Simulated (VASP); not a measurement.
# NiO (Fm-3m) in VASP: notebook, part 2 of 2

VASP 6.6.1. Earlier steps stand in the parts before.

### Step 3. Single point, PBE

Contents of INCAR:

```
SYSTEM = NiO
PREC     = Accurate       ! precision mode
ENCUT    = 600            ! plane-wave cutoff, eV
EDIFF    = 1E-6           ! SCF threshold, eV
ISMEAR   = 0              ! smearing method
SIGMA    = 0.1            ! smearing width, eV
LREAL    = .False.        ! projectors in reciprocal space
LASPH    = .True.         ! aspherical terms in the spheres
NELM     = 120            ! most SCF steps
ALGO     = Normal         ! electronic algorithm
ISIF     = 2              ! what is computed and relaxed
LWAVE    = .False.        ! write WAVECAR
LCHARG   = .False.        ! write CHGCAR
GGA      = PE             ! functional
NBANDS   = 15             ! bands
GGA_COMPAT= .False.
```

Contents of KPOINTS:

```
Automatic mesh
0
Gamma
  18 18 18
  0 0 0
```

Contents of POSCAR:

```
NiO
1.0
    0.0000000000      2.0798326122      2.0798326122
    2.0798326122      0.0000000000      2.0798326122
    2.0798326122      2.0798326122      0.0000000000
Ni O
1 1
Direct
    0.0000000000      0.0000000000      0.0000000000
    0.5000000000      0.5000000000      0.5000000000
```

Potentials or basis: VASP PAW PBE potentials, release 64 (Ni, O).

The run is started by

```
> cat potpaw_PBE.64/Ni/POTCAR potpaw_PBE.64/O/POTCAR > POTCAR
> mpirun -np 1 vasp_std > vasp.out
```

OUTCAR:

```text
SYSTEM = NiO
   PREC = Accurate
   ENCUT = 600
   EDIFF = 1E-6
   ISMEAR = 0
   LREAL = .False.
   LASPH = .True.
   NELM = 120
   ISIF = 2
   GGA = PE

 ion  position               nearest neighbor table
   1  0.000  0.000  0.000-   2 2.08   2 2.08   2 2.08   2 2.08   2 2.08   2 2.08
   2  0.500  0.500  0.500-   1 2.08   1 2.08   1 2.08   1 2.08   1 2.08   1 2.08

  LATTYP: Found a face centered cubic cell.
 ALAT       =     4.1596652244

  Lattice vectors:

 A1 = (   0.0000000000,   2.0798326122,   2.0798326122)
 A2 = (   2.0798326122,   0.0000000000,   2.0798326122)
 A3 = (   2.0798326122,   2.0798326122,   0.0000000000)

Analysis of symmetry for initial positions (statically):
=====================================================================
 Subroutine PRICEL returns:
 Original cell was already a primitive cell.

 Routine SETGRP: Setting up the symmetry group for a
 face centered cubic supercell.

 Subroutine GETGRP returns: Found 48 space group operations
 (whereof 48 operations were pure point group operations)
 out of a pool of 48 trial point group operations.

The static configuration has the point symmetry O_h .

Analysis of symmetry for dynamics (positions and initial velocities):
=====================================================================
 Subroutine PRICEL returns:
 Original cell was already a primitive cell.

 Routine SETGRP: Setting up the symmetry group for a
 face centered cubic supercell.

 Subroutine GETGRP returns: Found 48 space group operations
 (whereof 48 operations were pure point group operations)
 out of a pool of 48 trial point group operations.

The dynamic configuration has the point symmetry O_h .

 Subroutine INISYM returns: Found 48 space group operations
 (whereof 48 operations are pure point group operations),
 and found     1 'primitive' translations

----------------------------------------------------------------------------------------

                                     Primitive cell

  volume of cell :      17.9935

  direct lattice vectors                    reciprocal lattice vectors
     0.000000000  2.079832612  2.079832612    -0.240403962  0.240403962  0.240403962
     2.079832612  0.000000000  2.079832612     0.240403962 -0.240403962  0.240403962
     2.079832612  2.079832612  0.000000000     0.240403962  0.240403962 -0.240403962

  length of vectors
     2.941327488  2.941327488  2.941327488     0.416391876  0.416391876  0.416391876

  position of ions in fractional coordinates (direct lattice)
     0.000000000  0.000000000  0.000000000
     0.500000000  0.500000000  0.500000000

  ion indices of the primitive-cell ions
   primitive index   ion index
                 1           1
                 2           2

----------------------------------------------------------------------------------------

 KPOINTS: Automatic mesh

Automatic generation of k-mesh.
 Grid dimensions read from file:
 generate k-points for:   18   18   18

 Generating k-lattice:

  Cartesian coordinates                     Fractional coordinates (reciprocal lattice)
    -0.013355776  0.013355776  0.013355776     0.055555556  0.000000000  0.000000000
     0.013355776 -0.013355776  0.013355776     0.000000000  0.055555556  0.000000000
     0.013355776  0.013355776 -0.013355776     0.000000000  0.000000000  0.055555556

  Length of vectors
     0.023132882  0.023132882  0.023132882

  Shift w.r.t. Gamma in fractional coordinates (k-lattice)
     0.000000000  0.000000000  0.000000000

 Subroutine IBZKPT returns following result:
 ===========================================

 Found    195 irreducible k-points:

 Following reciprocal coordinates:
            Coordinates               Weight
  0.000000  0.000000  0.000000      1.000000
  0.055556  0.000000  0.000000      8.000000
  0.111111  0.000000  0.000000      8.000000
  0.166667  0.000000  0.000000      8.000000
  0.222222  0.000000  0.000000      8.000000
  0.277778  0.000000  0.000000      8.000000
[... 16 lines left out ...]
 -0.277778  0.055556  0.000000     24.000000
 -0.222222  0.055556  0.000000     24.000000
 [... further k-points ...]
   k-points           NKPTS =    195   k-points in BZ     NKDIM =    195   number of bands    NBANDS=     15
   number of dos      NEDOS =    301   number of ions     NIONS =      2
   total plane-waves  NPLWV =  13824
   dimension x,y,z NGX =    24 NGY =   24 NGZ =   24
   dimension x,y,z NGXF=    48 NGYF=   48 NGZF=   48
   ions per type =               1   1
   NGX,Y,Z   is equivalent  to a cutoff of  13.56, 13.56, 13.56 a.u.
   NGXF,Y,Z  is equivalent  to a cutoff of  27.13, 27.13, 27.13 a.u.
 SYSTEM =  NiO
   PREC   = accura    normal or accurate (medium, high low for compatibility)
   ISTART =      0    job   : 0-new  1-cont  2-samecut
   ICHARG =      2    charge: 1-file 2-atom 10-const
   ISPIN  =      1    spin polarized calculation?
   LNONCOLLINEAR =      F non collinear calculations
   LSORBIT =      F    spin-orbit coupling
   LASPH  =      T    aspherical Exc in radial PAW
   ENCUT  =  600.0 eV  44.10 Ry    6.64 a.u.   5.87  5.87  5.87*2*pi/ulx,y,z
   NELM   =    120;   NELMIN=  2; NELMDL= -5     # of ELM steps
   EDIFF  = 0.1E-05   stopping-criterion for ELM
   LREAL  =      F    real-space projection
   EDIFFG = 0.1E-04   stopping-criterion for IOM
   NSW    =      0    number of steps for IOM
   IBRION =     -1    ionic relax: 0-MD 1-quasi-New 2-CG
   NFREE  =      0    steps in history (QN), initial steepest desc. (CG)
   ISIF   =      2    stress and relaxation
   ISYM   =      2    0-nonsym 1-usesym 2-fastsym
   POTIM  = 0.5000    time-step for ionic-motion
   TEBEG  =    0.0;   TEEND  =   0.0 temperature during run
   PSTRESS=    0.0 pullay stress
   NELECT =      16.0000    total number of electrons
   NUPDOWN=      -1.0000    fix difference up-down
   EMIN   =  10.00;   EMAX   =-10.00  energy-range for DOS
   EFERMI =   0.00;   METHOD = LEGACY
   ISMEAR =     0;   SIGMA  =   0.10  broadening in eV -4-tet -1-fermi 0-gaus
   EFERMI_NEDOS =   21; number of points for ismear=-14 and -15
   IALGO  =     38    algorithm
   IMIX   =      4    mixing-type and parameters
     AMIX     =   0.40;   BMIX     =  1.00
     AMIX_MAG =   1.60;   BMIX_MAG =  1.00
  volume/ion in A,a.u.               =       9.00        60.71
  Fermi-wavevector in a.u.,A,eV,Ry     =   1.574260  2.974920 33.719242  2.478294
  Thomas-Fermi vector in A             =   2.675421
   LORBIT       =      0    0 simple, 1 ext, 2 COOP (PROOUT), +10 PAW based schemes
   GGA     = PE    functional components
   LHFCALC =     F    Hartree Fock is set to
   AEXX    =    0.0000 exact exchange contribution
   IVDW    =     0    specifies the selected vdW correction
   LEPSILON=     F    determine dielectric tensor
   LRPA    =     F    only Hartree local field effects (RPA)
 non-spin polarized calculation
 Gauss-broadening in eV      SIGMA  =   0.10
  energy-cutoff  :      600.00
  volume of cell :       17.99
 maximum number of plane-waves:       620
   NGX = 11   NGY = 11   NGZ = 11

 number of electron      15.9999996 magnetization

 Free energy of the ion-electron system (eV)
  ---------------------------------------------------
  ext. energy  EPLUGINS =         0.00000000
  ---------------------------------------------------
  free energy    TOTEN  =       -11.38440087 eV

  energy without entropy =      -11.37350893  energy(sigma->0) =      -11.37895490

 E-fermi :   8.0422     XC(G=0): -12.7571

 val. band max:        8.0419503758   @ k =   0.2778   0.1667   0.0000
 cond. band min:       8.0450883472   @ k =  -0.3889   0.2222   0.0000
 fundamental gap:      0.0031379714
 Fermi energy:         8.0422062793

 k-point     1 :       0.0000    0.0000    0.0000
  band No.  band energies     occupation
      1     -12.5149      2.00000
      2       4.8895      2.00000
      3       4.8895      2.00000
      4       4.8895      2.00000
      5       6.1513      2.00000
      6       6.1513      2.00000
      7       6.1513      2.00000
      8       6.4838      2.00000
      9       6.4838      2.00000
     10       9.7544      0.00000
     11      25.9373      0.00000
     12      27.2465      0.00000
     13      27.2465      0.00000
     14      27.2465      0.00000
     15      30.8538      0.00000
[... 397 lines left out ...]
 k-point    24 :      -0.2222    0.0556    0.0000
  band No.  band energies     occupation
      1     -11.9003      2.00000
      2       1.9289      2.00000
      3       3.3121      2.00000
      4       3.4942      2.00000
      5       6.4891      2.00000
      6       6.5891      2.00000
      7       6.8132      2.00000
      8       7.8358      1.99649
      9       8.4256      0.00000
     10      12.4582      0.00000
     11      20.6420      0.00000
     12      24.0909      0.00000
     13      25.0353      0.00000
     14      29.2860      0.00000
     15      29.4736      0.00000

 [... further k-points ...]
[... 5 lines left out ...]
  --------------------------------------------------------------------------------------
  -------------------------------------------------------------------------------------
  Total       -0.0035137     -0.0035137     -0.0035137      0.0000000      0.0000000     -0.0000000
  in kB       -0.3128681     -0.3128681     -0.3128681      0.0000000      0.0000000     -0.0000000
  external PRESSURE =      -0.3128681 kB  Pullay stress =       0.0000000 kB

 VOLUME and BASIS-vectors are now :
 -----------------------------------------------------------------------------
  energy-cutoff  :      600.00
  volume of cell :       17.99
      direct lattice vectors                 reciprocal lattice vectors
     0.000000000  2.079832612  2.079832612    -0.240403962  0.240403962  0.240403962
     2.079832612  0.000000000  2.079832612     0.240403962 -0.240403962  0.240403962
     2.079832612  2.079832612  0.000000000     0.240403962  0.240403962 -0.240403962

 POSITION                                       TOTAL-FORCE (eV/Angst)
 -----------------------------------------------------------------------------------
      0.00000      0.00000      0.00000         0.000000     -0.000000      0.000000
      2.07983      2.07983      2.07983        -0.000000      0.000000     -0.000000
 -----------------------------------------------------------------------------------
    total drift:                                0.000000     -0.000000     -0.000000

  FREE ENERGIE OF THE ION-ELECTRON SYSTEM (eV)
  ---------------------------------------------------
  free  energy   TOTEN  =       -11.3844008743 eV

  energy  without entropy=      -11.3735089268  energy(sigma->0) =      -11.37895490
```

Run time: 39 s. Hardware: 1 thread of Intel Xeon 8481C, shared host; peak memory 0.19 GiB.

What came out:

```yaml
Free_energy: -11.3844 eV
Pressure: 0.0 GPa
Band_gap_on_the_k_mesh: zero (bands 8 and 9 overlap by 2.87 eV)
```

Caveat: the run has no spin polarisation; semilocal functionals often make such compounds metallic where correlation or magnetic order opens a gap, which also shifts bond lengths. Spin polarisation is off, so any magnetic state and its effect on volume and gap are missing.

### Step 4. Comparison with measurements

Step 2. Against the measured gap of NiO, 4.3 eV (quoted in “Local correlations, non-local screening, multiplets, and band formation in NiO”, 2012, arxiv:1210.6675), the calculated 0.00 eV is off by -4.30 eV. So large a miss can be the level of theory's own, or it may mean another phase, state or a wrong row. The value is that of PBE on a finite k mesh, which can miss the band edges, without temperature or zero-point motion. Semilocal functionals fall short of measured gaps as a rule.

Step 3. Measured gap of NiO: 4.3 eV (quoted in “Local correlations, non-local screening, multiplets, and band formation in NiO”, 2012, arxiv:1210.6675). This calculation gives 0.00 eV (-4.30 eV). So large a miss can be the level of theory's own, or it may mean another phase, state or a wrong row. The value is that of PBE on a finite k mesh, which can miss the band edges, without temperature or zero-point motion. Semilocal functionals fall short of measured gaps as a rule.
